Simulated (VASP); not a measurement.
# Zn16Se15 (a cell with a defect) in VASP: relaxation of the atoms with PBE

Aim: the relaxation of the atoms of Zn16Se15 (a cell with a defect) with PBE.

Program: VASP 6.6.1. These are calculated values, not measurements. Logs are shortened: lines on timing, memory, paths and dates and some standing lists are left out, and cuts for length are marked.

## Step 1: The cell of the first run

The cell holds a defect, 31 atoms: a = 9.812 Å, b = 9.812 Å, c = 9.812 Å, α = 109.47°, β = 109.47°, γ = 109.47°.

## Step 2: Relaxation of the atoms, PBE

INCAR reads:

```
PREC = Accurate
ENCUT = 450
EDIFF = 1E-7
ISMEAR = -1
SIGMA = 0.01
LREAL = Auto
LASPH = T
NELM = 120
ALGO = Normal
ISIF = 2
LWAVE = F
LCHARG = F
GGA = PE
IBRION = 2
NSW = 90
EDIFFG = -0.02
GGA_COMPAT = F
NELMIN = 4
```

KPOINTS reads:

```
regular mesh
0
Gamma
  1 1 1
```

POSCAR reads:

```
Zn16Se15
1.0
   -5.6648850000      5.6648850000     -5.6648850000
    5.6648850000      5.6648850000      5.6648850000
    5.6648850000     -5.6648850000     -5.6648850000
Zn Se
16 15
Direct
    0.0000000000      0.0000000000      0.0000000000
    0.0050291200      0.2506562100      0.7489285400
    0.0051268900      0.4980115100      0.5016593600
    0.0000000000      0.7500000000      0.2500000000
    0.2557346400      0.0038316000      0.7572335800
    0.2500000000      0.2500000000      0.5000000000
    0.2557807500      0.5062530700      0.2548102100
    0.2480158100      0.7488744300     -0.0001207900
    0.5000000000      0.0000000000      0.5000000000
    0.5000000000      0.2500000000      0.2500000000
    0.5026785400      0.4979826200      0.0041962100
    0.5025931800      0.7532978500      0.7489825200
    0.7580532800      0.0038741900      0.2548426600
    0.7498053800      0.2506842200      0.0041834700
    0.7140546500      0.4621408300      0.7129394800
    0.7497781100      0.7533469900      0.5016414200
    0.5000000000      0.2500000000      0.5000000000
    0.0028263700      0.2510939500      0.0019472300
   -0.0092245800      0.4955255600      0.7464698700
    0.0027885500      0.7509967600      0.5020792500
    0.2600591900      0.0081530000      0.0147619900
    0.2584136600      0.2508571600      0.7447110600
    0.2584491500      0.4937180000      0.5018269900
    0.2600160400      0.7637818800      0.2591353500
    0.5027164300      0.0066031600      0.7446075100
    0.5027696400      0.4936790400      0.2575445800
    0.5029626200      0.7509458600      0.0019323400
    0.7454209700      0.0066613800      0.5018207500
    0.7455485400      0.2508882200      0.2575390200
    0.7473909000      0.4954510200     -0.0103264200
    0.7473475200      0.7388514700      0.7464181600
```

Potentials or basis: VASP PAW PBE potentials, release 64 (Zn, Se).

On the command line:

```bash
$ cat potpaw_PBE.64/Zn/POTCAR potpaw_PBE.64/Se/POTCAR > POTCAR
$ mpirun -np 1 vasp_gam > vasp.out
```

OUTCAR:

```text
PREC = Accurate
   ENCUT = 450
   EDIFF = 1E-7
   ISMEAR = -1
   LREAL = Auto
   LASPH = T
   NELM = 120
   ISIF = 2
   GGA = PE
   IBRION = 2
   NSW = 90
   EDIFFG = -0.02
   NELMIN = 4

 ion  position               nearest neighbor table
   1  0.000  0.000  0.000-  18 2.45  21 2.48  31 2.51
   2  0.005  0.251  0.749-  28 2.46  19 2.46  18 2.49  22 2.50
   3  0.005  0.498  0.502-  29 2.46  19 2.46  20 2.49  23 2.50
   4  0.000  0.750  0.250-  20 2.46  24 2.48  30 2.51
   5  0.256  0.004  0.757-  25 2.46  22 2.46  20 2.49  21 2.50
   6  0.250  0.250  0.500-  23 2.36  22 2.37  17 2.45
   7  0.256  0.506  0.255-  26 2.46  23 2.46  18 2.49  24 2.50
   8  0.248  0.749  1.000-  24 2.46  21 2.46  27 2.49  19 2.50
   9  0.500  0.000  0.500-  24 2.35  25 2.37  28 2.38  17 2.45
  10  0.500  0.250  0.250-  21 2.35  26 2.36  29 2.38  17 2.45
  11  0.503  0.498  0.004-  22 2.46  30 2.46  27 2.49  26 2.50
  12  0.503  0.753  0.749-  23 2.46  31 2.46  27 2.49  25 2.50
  13  0.758  0.004  0.255-  28 2.46  29 2.46  27 2.49
  14  0.750  0.251  0.004-  25 2.46  30 2.46  18 2.49  29 2.50
  15  0.714  0.462  0.713-  17 2.09  19 2.52  31 2.52  30 2.52
  16  0.750  0.753  0.502-  26 2.46  31 2.46  20 2.49  28 2.50
  17  0.500  0.250  0.500-  15 2.09   9 2.45  10 2.45   6 2.45
  18  0.003  0.251  0.002-   1 2.45   2 2.49  14 2.49   7 2.49
  19  0.991  0.496  0.746-   3 2.46   2 2.46   8 2.50  15 2.52
[... 10 lines left out ...]
  30  0.747  0.495  0.990-  11 2.46  14 2.46   4 2.51  15 2.52
  31  0.747  0.739  0.746-  16 2.46  12 2.46   1 2.51  15 2.52

  LATTYP: Found a body centered cubic cell.
 ALAT       =    11.3297700000

  Lattice vectors:

 A1 = (  -5.6648850000,   5.6648850000,  -5.6648850000)
 A2 = (   5.6648850000,   5.6648850000,   5.6648850000)
 A3 = (   5.6648850000,  -5.6648850000,  -5.6648850000)

Analysis of symmetry for initial positions (statically):
=====================================================================
 Subroutine PRICEL returns:
 Original cell was already a primitive cell.

 Routine SETGRP: Setting up the symmetry group for a
 body centered cubic supercell.

 Subroutine GETGRP returns: Found  1 space group operations
 (whereof  1 operations were pure point group operations)
 out of a pool of 48 trial point group operations.

The static configuration has the point symmetry C_1 .

Analysis of symmetry for dynamics (positions and initial velocities):
=====================================================================
 Subroutine PRICEL returns:
 Original cell was already a primitive cell.

 Routine SETGRP: Setting up the symmetry group for a
 body centered cubic supercell.

[... 162 lines left out ...]
   LORBIT       =      0    0 simple, 1 ext, 2 COOP (PROOUT), +10 PAW based schemes
   GGA     = PE    functional components
   LHFCALC =     F    Hartree Fock is set to
   AEXX    =    0.0000 exact exchange contribution
   IVDW    =     0    specifies the selected vdW correction
   LEPSILON=     F    determine dielectric tensor
   LRPA    =     F    only Hartree local field effects (RPA)
 conjugate gradient relaxation of ions
 non-spin polarized calculation
  energy-cutoff  :      450.00
  volume of cell :      727.17
 maximum number of plane-waves:      7854
 NGX is ok and might be reduce to    70
   NGX = 33   NGY = 33   NGZ = 33

--------------------------------------- Ionic step        1  -------------------------------------------

 number of electron     281.9999882 magnetization

 Free energy of the ion-electron system (eV)
  ---------------------------------------------------
  ext. energy  EPLUGINS =         0.00000000
  ---------------------------------------------------
  free energy    TOTEN  =       -87.43571504 eV

  energy without entropy =      -87.43571504  energy(sigma->0) =      -87.43571504

------------------------ aborting loop because EDIFF is reached ----------------------------------------

  FORCE on cell =-STRESS in cart. coord.  units (eV):
  Direction    XX          YY          ZZ          XY          YZ          ZX
  --------------------------------------------------------------------------------------
  -------------------------------------------------------------------------------------
  Total       13.6329272     13.6435037     13.6604677      3.1585910     -2.5559878     -2.8854255
  in kB       30.0376818     30.0609853     30.0983624      6.9593822     -5.6316554     -6.3575115
  external PRESSURE =      30.0656765 kB  Pullay stress =       0.0000000 kB
[... 176 lines left out ...]
  FREE ENERGIE OF THE ION-ELECTRON SYSTEM (eV)
  ---------------------------------------------------
  free  energy   TOTEN  =       -88.3567443822 eV

  energy  without entropy=      -88.3567443822  energy(sigma->0) =      -88.35674438

[... ionic steps 4 to 15 ...]

--------------------------------------- Ionic step       16  -------------------------------------------

 number of electron     282.0000079 magnetization

------------------------ aborting loop because EDIFF is reached ----------------------------------------
[... 125 lines left out ...]
--------------------------------------- Ionic step       18  -------------------------------------------

 number of electron     282.0000067 magnetization

 Free energy of the ion-electron system (eV)
  ---------------------------------------------------
  ext. energy  EPLUGINS =         0.00000000
  ---------------------------------------------------
  free energy    TOTEN  =       -88.97041960 eV

  energy without entropy =      -88.97041960  energy(sigma->0) =      -88.97041960

 E-fermi :   1.5468     XC(G=0):  -9.2057

 val. band max:        1.2516516032   @ k =   0.0000   0.0000   0.0000
 cond. band min:       3.3390206624   @ k =   0.0000   0.0000   0.0000
 fundamental gap:      2.0873690591
 Fermi energy:         1.5467563847

 k-point     1 :       0.0000    0.0000    0.0000
  band No.  band energies     occupation
      1     -11.6922      2.00000
      2     -11.0303      2.00000
      3     -11.0299      2.00000
      4     -11.0293      2.00000
      5     -10.9883      2.00000
      6     -10.9857      2.00000
[... 145 lines left out ...]
    152       5.4775      0.00000
    153       5.4798      0.00000
 [bands above 153 left out]

------------------------ aborting loop because EDIFF is reached ----------------------------------------

  FORCE on cell =-STRESS in cart. coord.  units (eV):
  Direction    XX          YY          ZZ          XY          YZ          ZX
  --------------------------------------------------------------------------------------
  -------------------------------------------------------------------------------------
  Total        0.8154584      0.7472071      0.7428730     -0.0467794      0.1855055      0.0126636
  in kB        1.7967146      1.6463352      1.6367859     -0.1030698      0.4087278      0.0279020
  external PRESSURE =       1.6932786 kB  Pullay stress =       0.0000000 kB
[... 46 lines left out ...]
  FREE ENERGIE OF THE ION-ELECTRON SYSTEM (eV)
  ---------------------------------------------------
  free  energy   TOTEN  =       -88.9704196034 eV

  energy  without entropy=      -88.9704196034  energy(sigma->0) =      -88.97041960

 reached required accuracy - stopping structural energy minimisation
```

OSZICAR:

```text
N       E                     dE             d eps       ncg     rms          rms(c)
DAV:   1     0.338382123523E+04    0.33838E+04   -0.11909E+05   346   0.200E+03
DAV:   2     0.649948299818E+03   -0.27339E+04   -0.26431E+04   338   0.545E+02
DAV:   3    -0.137037137608E+02   -0.66365E+03   -0.61173E+03   371   0.208E+02
[... 210 lines left out ...]
DAV:   3    -0.889704236740E+02    0.79927E-05   -0.95163E-05   388   0.589E-02    0.410E-02
DAV:   4    -0.889704187835E+02    0.48905E-05   -0.18701E-05   428   0.553E-02    0.214E-02
DAV:   5    -0.889704193195E+02   -0.53598E-06   -0.16120E-05   412   0.245E-02    0.527E-03
DAV:   6    -0.889704195802E+02   -0.26076E-06   -0.27034E-06   364   0.904E-03    0.295E-03
DAV:   7    -0.889704196034E+02   -0.23196E-07   -0.79649E-07   396   0.722E-03
  18 F= -.88970420E+02 E0= -.88970420E+02  d E =-.459925E-03
```

Run time: 61 min. Hardware: 1 thread of Intel Xeon Platinum 8488C (Sapphire Rapids), shared host; peak memory 0.75 GiB.

What came out:

- Free energy: -88.9704 eV
- Energy gained by relaxing: 49.5 meV/atom
- Ionic steps: 18
- Pressure after relaxing: 0.2 GPa
- Largest force after relaxing: 0.009 eV/Å
- Band gap on the k mesh: 2.09 eV

Forces on the atoms (eV/Å):
```
Zn   0.005  0.004  0.003
Zn  -0.001  0.001 -0.003
Zn  -0.001  0.002 -0.001
Zn   0.004 -0.003 -0.005
Zn   0.003 -0.008  0.001
Zn   0.001  0.004 -0.005
Zn   0.002 -0.001  0.008
Zn  -0.003  0.002 -0.002
Zn  -0.001 -0.001  0.001
Zn  -0.002 -0.001  0.001
Zn  -0.003  0.001  0.001
Zn  -0.004 -0.001  0.000
Zn  -0.004 -0.005  0.006
Zn  -0.003  0.003 -0.001
Zn   0.002  0.000  0.000
Zn  -0.003  0.001 -0.003
Se   0.006  0.003 -0.004
Se  -0.002  0.000  0.003
Se  -0.002  0.002 -0.002
Se  -0.002 -0.003 -0.001
Se   0.003 -0.002  0.002
Se   0.000 -0.003  0.000
Se   0.000  0.000  0.003
Se   0.003 -0.002  0.002
Se   0.006 -0.005  0.000
Se   0.005  0.000  0.004
Se  -0.002 -0.001  0.001
Se  -0.007  0.004 -0.005
Se  -0.006  0.004 -0.004
Se   0.003  0.001 -0.001
Se   0.003  0.002 -0.001
```

Step by step:
```csv
step,energy change (eV),largest force (eV/Å),pressure (GPa)
1,0.0000,4.4422,3.01
2,-0.9206,0.7742,2.47
3,-0.9210,0.9022,2.47
4,-1.0771,0.6863,2.32
5,-1.1758,0.4711,2.14
6,-1.2606,0.3276,1.93
7,-1.3033,0.3797,1.67
8,-1.3711,0.2849,1.39
9,-1.4571,0.3741,0.62
10,-1.5140,0.1980,0.30
11,-1.5211,0.1149,0.14
12,-1.5289,0.0722,0.14
13,-1.5302,0.0688,0.14
14,-1.5326,0.0306,0.15
15,-1.5331,0.0426,0.15
16,-1.5339,0.0221,0.16
17,-1.5342,0.0217,0.16
18,-1.5347,0.0093,0.17
```

Final structure:
```xyz
31
Lattice="-5.6649 5.6649 -5.6649 5.6649 5.6649 5.6649 5.6649 -5.6649 -5.6649" Properties=species:S:1:pos:R:3 pbc="T T T"
Zn    5.8832    5.4378    5.4274
Zn    5.6602   -2.8624   -2.8723
Zn    5.6603    0.0311    0.0215
Zn    5.8868    3.0634    3.0540
Zn    2.8566   -2.8505   -5.6684
Zn    2.5789   -0.2624   -2.5792
Zn    2.8584    2.8275    0.0092
Zn    2.8292    5.6958    2.7923
Zn    5.6320    5.6973   -0.0012
Zn   -0.0333    2.8261   -2.8737
Zn    5.6338    0.0058   -5.6401
Zn    5.6343    2.7990   -2.8473
Zn   -3.0749    3.0868   -5.9298
Zn   -2.8049    5.6914   -2.8478
Zn    2.8264    2.7966   -5.6384
Zn    2.8597    5.6713   -2.8672
Se    1.4242    1.3321   -4.1727
Se    1.4053    1.3442    1.3314
Se    7.0794   -1.4178   -1.4234
Se    7.0698    1.4922    1.4805
Se    4.3108    7.0130    4.2491
Se    4.1725   -1.4031   -4.1791
Se    4.1730    1.3376   -1.4386
Se    4.3123    4.2390    1.4768
Se    7.0735    4.2524   -1.4268
Se    1.4088    4.2502   -1.4279
Se    1.4283    7.1620    1.3261
Se   -1.4895    1.4915   -7.0791
Se   -1.4904    4.2377   -4.3336
Se   -1.3508    7.1518   -1.4319
Se    4.3132    4.2553   -4.3278
```

Caveat: the k points lie up to 0.78 Å⁻¹ apart.
